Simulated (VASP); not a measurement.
# Sc4S3 (P-3m1) in VASP: single point with PBE

Aim: the single point of Sc4S3 with PBE.

Everything below comes from runs of VASP 6.6.1. Logs are shortened: lines on timing, memory, paths and dates and some standing lists are left out, and cuts for length are marked.

### Step 1. The cell of the first run

The structure is trigonal, space group P-3m1 (No. 164). Conventional cell: a = 5.671 Å, b = 5.671 Å, c = 4.640 Å, α = 90.00°, β = 90.00°, γ = 120.00°. Within 3.7 Å of Sc (site symmetry 2/m) lie 6 S at 2.83 to 2.85 Å and 8 Sc at 2.84 to 3.66 Å. Sc (site symmetry -3m) has 2 S at 2.32 Å within 3.1 Å. Within 3.7 Å of S (site symmetry 3m) lie 9 Sc at 2.83 to 3.27 Å and 3 S at 3.27 Å. Within 3.1 Å of S (site symmetry -3m) lie 8 Sc at 2.32 to 2.84 Å.

The cell was generated, and may not be a known phase.

### Step 2. Single point, PBE

Contents of INCAR:

```
PREC = Accurate ; ENCUT = 500
EDIFF = 1E-6 ; ISMEAR = 0
SIGMA = 0.2 ; LREAL = F
LASPH = T ; NELM = 120
ALGO = Normal ; ISIF = 2
LWAVE = F ; LCHARG = F
GGA = PE ; NBANDS = 40
GGA_COMPAT = F
```

Contents of KPOINTS:

```
regular mesh
0
Gamma
  3 3 3
```

Contents of POSCAR:

```
Sc4S3
1.0
    5.6714158077      0.0000000000      0.0000000000
   -2.8357079038      4.9115901649      0.0000000000
    0.0000000000      0.0000000000      4.6400688622
Sc S
4 3
Direct
    0.5000000000      0.0000000000      0.0000000000
    0.0000000000      0.5000000000      0.0000000000
    0.5000000000      0.5000000000      0.0000000000
    0.0000000000      0.0000000000      0.5000000000
    0.3333333333      0.6666666667      0.5019577939
    0.6666666667      0.3333333333      0.4980422061
    0.0000000000      0.0000000000      0.0000000000
```

Potentials or basis: VASP PAW PBE potentials, release 64 (Sc_sv, S).

Command:

```bash
$ cat potpaw_PBE.64/Sc_sv/POTCAR potpaw_PBE.64/S/POTCAR > POTCAR
$ mpirun -np 1 vasp_std > vasp.out
```

OUTCAR:

```text
PREC = Accurate
   ENCUT = 500
   EDIFF = 1E-6
   ISMEAR = 0
   LREAL = F
   LASPH = T
   NELM = 120
   ISIF = 2
   GGA = PE

 ion  position               nearest neighbor table
   1  0.500  0.000  0.000-   5 2.83   6 2.83   3 2.84   3 2.84   7 2.84   7 2.84   2 2.84   2 2.84
                             6 2.85   5 2.85
   2  0.000  0.500  0.000-   5 2.83   6 2.83   7 2.84   7 2.84   3 2.84   3 2.84   1 2.84   1 2.84
                             6 2.85   5 2.85
   3  0.500  0.500  0.000-   5 2.83   6 2.83   1 2.84   1 2.84   2 2.84   2 2.84   7 2.84   7 2.84
                             6 2.85   5 2.85
   4  0.000  0.000  0.500-   7 2.32   7 2.32
   5  0.333  0.667  0.502-   1 2.83   2 2.83   3 2.83   1 2.85   2 2.85   3 2.85
   6  0.667  0.333  0.498-   1 2.83   2 2.83   3 2.83   1 2.85   2 2.85   3 2.85
   7  0.000  0.000  0.000-   4 2.32   4 2.32   2 2.84   2 2.84   1 2.84   1 2.84   3 2.84   3 2.84

  LATTYP: Found a hexagonal cell.
 ALAT       =     5.6714158077
 C/A-ratio  =     0.8181500034

  Lattice vectors:

 A1 = (   5.6714158077,   0.0000000000,   0.0000000000)
 A2 = (  -2.8357079038,   4.9115901649,   0.0000000000)
 A3 = (   0.0000000000,   0.0000000000,   4.6400688622)

Analysis of symmetry for initial positions (statically):
=====================================================================
 Subroutine PRICEL returns:
 Original cell was already a primitive cell.

 Routine SETGRP: Setting up the symmetry group for a
 hexagonal supercell.

 Subroutine GETGRP returns: Found 12 space group operations
 (whereof 12 operations were pure point group operations)
 out of a pool of 24 trial point group operations.

The static configuration has the point symmetry D_3d.

Analysis of symmetry for dynamics (positions and initial velocities):
=====================================================================
 Subroutine PRICEL returns:
 Original cell was already a primitive cell.

 Routine SETGRP: Setting up the symmetry group for a
 hexagonal supercell.

 Subroutine GETGRP returns: Found 12 space group operations
 (whereof 12 operations were pure point group operations)
 out of a pool of 24 trial point group operations.

The dynamic configuration has the point symmetry D_3d.

 Subroutine INISYM returns: Found 12 space group operations
 (whereof 12 operations are pure point group operations),
 and found     1 'primitive' translations

----------------------------------------------------------------------------------------

                                     Primitive cell

  volume of cell :     129.2522

  direct lattice vectors                    reciprocal lattice vectors
     5.671415808  0.000000000  0.000000000     0.176322815  0.101800025  0.000000000
    -2.835707904  4.911590165  0.000000000     0.000000000  0.203600049  0.000000000
     0.000000000  0.000000000  4.640068862     0.000000000  0.000000000  0.215514043

  length of vectors
     5.671415808  5.671415808  4.640068862     0.203600049  0.203600049  0.215514043

  position of ions in fractional coordinates (direct lattice)
     0.500000000  0.000000000  0.000000000
     1.000000000  0.500000000  0.000000000
     0.500000000  0.500000000  0.000000000
     0.000000000  0.000000000  0.500000000
     0.333333333  0.666666667  0.501957794
     0.666666667  0.333333333  0.498042206
     0.000000000  0.000000000  0.000000000

  ion indices of the primitive-cell ions
   primitive index   ion index
                 1           1
                 2           2
                 3           3
                 4           4
                 5           5
                 6           6
                 7           7

----------------------------------------------------------------------------------------

 KPOINTS: regular mesh

Automatic generation of k-mesh.
 Grid dimensions read from file:
 generate k-points for:    3    3    3

 Generating k-lattice:

  Cartesian coordinates                     Fractional coordinates (reciprocal lattice)
     0.058774272  0.033933342  0.000000000     0.333333333 -0.000000000  0.000000000
     0.000000000  0.067866683  0.000000000     0.000000000  0.333333333  0.000000000
     0.000000000  0.000000000  0.071838014     0.000000000  0.000000000  0.333333333

  Length of vectors
     0.067866683  0.067866683  0.071838014

  Shift w.r.t. Gamma in fractional coordinates (k-lattice)
     0.000000000  0.000000000  0.000000000

 Subroutine IBZKPT returns following result:
 ===========================================

 Found      7 irreducible k-points:

 Following reciprocal coordinates:
            Coordinates               Weight
  0.000000  0.000000  0.000000      1.000000
  0.333333  0.000000  0.000000      6.000000
  0.333333  0.333333  0.000000      2.000000
  0.000000  0.000000  0.333333      2.000000
  0.333333  0.000000  0.333333      6.000000
  0.000000  0.333333  0.333333      6.000000
  0.333333  0.333333  0.333333      4.000000
   k-points           NKPTS =      7   k-points in BZ     NKDIM =      7   number of bands    NBANDS=     40
   number of dos      NEDOS =    301   number of ions     NIONS =      7
   total plane-waves  NPLWV =  63504
   dimension x,y,z NGX =    42 NGY =   42 NGZ =   36
   dimension x,y,z NGXF=    84 NGYF=   84 NGZF=   72
   ions per type =               4   3
   NGX,Y,Z   is equivalent  to a cutoff of  12.31, 12.31, 12.90 a.u.
   NGXF,Y,Z  is equivalent  to a cutoff of  24.62, 24.62, 25.80 a.u.
 SYSTEM =  unknown system
   PREC   = accura    normal or accurate (medium, high low for compatibility)
   ISTART =      0    job   : 0-new  1-cont  2-samecut
   ICHARG =      2    charge: 1-file 2-atom 10-const
   ISPIN  =      1    spin polarized calculation?
   LNONCOLLINEAR =      F non collinear calculations
   LSORBIT =      F    spin-orbit coupling
   LASPH  =      T    aspherical Exc in radial PAW
   ENCUT  =  500.0 eV  36.75 Ry    6.06 a.u.  10.34 10.34  8.46*2*pi/ulx,y,z
   NELM   =    120;   NELMIN=  2; NELMDL= -5     # of ELM steps
   EDIFF  = 0.1E-05   stopping-criterion for ELM
   LREAL  =      F    real-space projection
   EDIFFG = 0.1E-04   stopping-criterion for IOM
   NSW    =      0    number of steps for IOM
   IBRION =     -1    ionic relax: 0-MD 1-quasi-New 2-CG
   NFREE  =      0    steps in history (QN), initial steepest desc. (CG)
   ISIF   =      2    stress and relaxation
   ISYM   =      2    0-nonsym 1-usesym 2-fastsym
   POTIM  = 0.5000    time-step for ionic-motion
   TEBEG  =    0.0;   TEEND  =   0.0 temperature during run
   PSTRESS=    0.0 pullay stress
   NELECT =      62.0000    total number of electrons
   NUPDOWN=      -1.0000    fix difference up-down
   EMIN   =  10.00;   EMAX   =-10.00  energy-range for DOS
   EFERMI =   0.00;   METHOD = LEGACY
   ISMEAR =     0;   SIGMA  =   0.20  broadening in eV -4-tet -1-fermi 0-gaus
   EFERMI_NEDOS =   21; number of points for ismear=-14 and -15
   IALGO  =     38    algorithm
   IMIX   =      4    mixing-type and parameters
     AMIX     =   0.40;   BMIX     =  1.00
     AMIX_MAG =   1.60;   BMIX_MAG =  1.00
  volume/ion in A,a.u.               =      18.46       124.61
  Fermi-wavevector in a.u.,A,eV,Ry     =   1.281522  2.421725 22.344828  1.642299
  Thomas-Fermi vector in A             =   2.413887
   LORBIT       =      0    0 simple, 1 ext, 2 COOP (PROOUT), +10 PAW based schemes
   GGA     = PE    functional components
   LHFCALC =     F    Hartree Fock is set to
   AEXX    =    0.0000 exact exchange contribution
   IVDW    =     0    specifies the selected vdW correction
   LEPSILON=     F    determine dielectric tensor
   LRPA    =     F    only Hartree local field effects (RPA)
 non-spin polarized calculation
 Gauss-broadening in eV      SIGMA  =   0.20
  energy-cutoff  :      500.00
  volume of cell :      129.25
 maximum number of plane-waves:      3323
 NGX is ok and might be reduce to    42

 number of electron      61.9999992 magnetization

 Free energy of the ion-electron system (eV)
  ---------------------------------------------------
  ext. energy  EPLUGINS =         0.00000000
  ---------------------------------------------------
  free energy    TOTEN  =       -44.33955913 eV

  energy without entropy =      -44.17000840  energy(sigma->0) =      -44.25478376

 E-fermi :   6.9710     XC(G=0): -10.6298

 val. band max:        6.9400672496   @ k =   0.3333   0.0000   0.3333
 cond. band min:       7.0228975834   @ k =   0.3333   0.3333   0.3333
 fundamental gap:      0.0828303338
 Fermi energy:         6.9710240046

 k-point     1 :       0.0000    0.0000    0.0000
  band No.  band energies     occupation
      1     -43.3600      2.00000
      2     -42.6381      2.00000
      3     -42.4819      2.00000
      4     -42.4819      2.00000
      5     -22.1157      2.00000
      6     -22.1157      2.00000
[... 32 lines left out ...]
     39       8.9170      0.00000
     40       9.7545      0.00000

 k-point     2 :       0.3333    0.0000    0.0000
  band No.  band energies     occupation
      1     -43.3599      2.00000
      2     -42.6055      2.00000
      3     -42.5154      2.00000
      4     -42.4820      2.00000
      5     -22.1139      2.00000
      6     -22.1128      2.00000
[... 32 lines left out ...]
     39       8.5748      0.00000
     40       9.4544      0.00000

 k-point     3 :       0.3333    0.3333    0.0000
  band No.  band energies     occupation
      1     -43.3599      2.00000
      2     -42.5606      2.00000
      3     -42.5606      2.00000
      4     -42.4821      2.00000
      5     -22.1123      2.00000
      6     -22.1123      2.00000
[... 32 lines left out ...]
     39       8.9516      0.00000
     40       9.1177      0.00000

 k-point     4 :       0.0000    0.0000    0.3333
  band No.  band energies     occupation
      1     -43.3594      2.00000
      2     -42.6379      2.00000
      3     -42.4818      2.00000
      4     -42.4818      2.00000
      5     -22.1114      2.00000
      6     -22.1114      2.00000
[... 32 lines left out ...]
     39       8.9455      0.00000
     40       8.9455      0.00000

 k-point     5 :       0.3333    0.0000    0.3333
  band No.  band energies     occupation
      1     -43.3594      2.00000
      2     -42.6053      2.00000
      3     -42.5152      2.00000
      4     -42.4819      2.00000
      5     -22.1130      2.00000
      6     -22.1116      2.00000
[... 32 lines left out ...]
     39       8.8627      0.00000
     40       9.0198      0.00000

 k-point     6 :       0.0000    0.3333    0.3333
  band No.  band energies     occupation
      1     -43.3594      2.00000
      2     -42.6053      2.00000
      3     -42.5152      2.00000
      4     -42.4819      2.00000
      5     -22.1130      2.00000
      6     -22.1116      2.00000
[... 32 lines left out ...]
     39       8.8617      0.00000
     40       9.0110      0.00000

 k-point     7 :       0.3333    0.3333    0.3333
  band No.  band energies     occupation
      1     -43.3594      2.00000
      2     -42.5604      2.00000
      3     -42.5604      2.00000
      4     -42.4820      2.00000
      5     -22.1127      2.00000
      6     -22.1127      2.00000
[... 32 lines left out ...]
     39       8.6557      0.00000
     40       8.8112      0.00000

------------------------ aborting loop because EDIFF is reached ----------------------------------------

  FORCE on cell =-STRESS in cart. coord.  units (eV):
  Direction    XX          YY          ZZ          XY          YZ          ZX
  --------------------------------------------------------------------------------------
  -------------------------------------------------------------------------------------
  Total        0.0621310      0.0621310      0.1550943      0.0000000     -0.0000000     -0.0000000
  in kB        0.7701595      0.7701595      1.9225085      0.0000000     -0.0000000     -0.0000000
  external PRESSURE =       1.1542758 kB  Pullay stress =       0.0000000 kB

 VOLUME and BASIS-vectors are now :
 -----------------------------------------------------------------------------
  energy-cutoff  :      500.00
  volume of cell :      129.25
      direct lattice vectors                 reciprocal lattice vectors
     5.671415808  0.000000000  0.000000000     0.176322815  0.101800025  0.000000000
    -2.835707904  4.911590165  0.000000000     0.000000000  0.203600049  0.000000000
     0.000000000  0.000000000  4.640068862     0.000000000  0.000000000  0.215514043

 POSITION                                       TOTAL-FORCE (eV/Angst)
 -----------------------------------------------------------------------------------
      2.83571      0.00000      0.00000        -0.000000      0.000000      0.000000
     -1.41785      2.45580      0.00000        -0.000000      0.000000      0.000000
      1.41785      2.45580      0.00000        -0.000000      0.000000      0.000000
      0.00000      0.00000      2.32003        -0.000000      0.000000      0.000000
     -0.00000      3.27439      2.32912        -0.000000      0.000000     -0.010461
      2.83571      1.63720      2.31095         0.000000     -0.000000      0.010461
      0.00000      0.00000      0.00000        -0.000000      0.000000      0.000000
 -----------------------------------------------------------------------------------
    total drift:                                0.000000     -0.000000     -0.000000

  FREE ENERGIE OF THE ION-ELECTRON SYSTEM (eV)
  ---------------------------------------------------
  free  energy   TOTEN  =       -44.3395591269 eV

  energy  without entropy=      -44.1700083996  energy(sigma->0) =      -44.25478376
```

It took 56 s on 1 thread of Intel Xeon (Emerald Rapids), shared host; peak memory 0.24 GiB.

Results:

```yaml
Free_energy: -44.3396 eV
Pressure: 0.1 GPa
Largest_force: 0.010 eV/Å
Band_gap_on_the_k_mesh: zero (bands 31 and 32 overlap by 0.96 eV)
```

Forces on the atoms (eV/Å):
```
Sc   0.000  0.000  0.000
Sc   0.000  0.000  0.000
Sc   0.000  0.000  0.000
Sc   0.000  0.000  0.000
S    0.000  0.000 -0.010
S    0.000  0.000  0.010
S    0.000  0.000  0.000
```

Caveat: the k points lie up to 0.45 Å⁻¹ apart, too coarse for converged energies and pressures of a metal.

The gap in the log of VASP goes by the Fermi energy; the results here count the filled bands.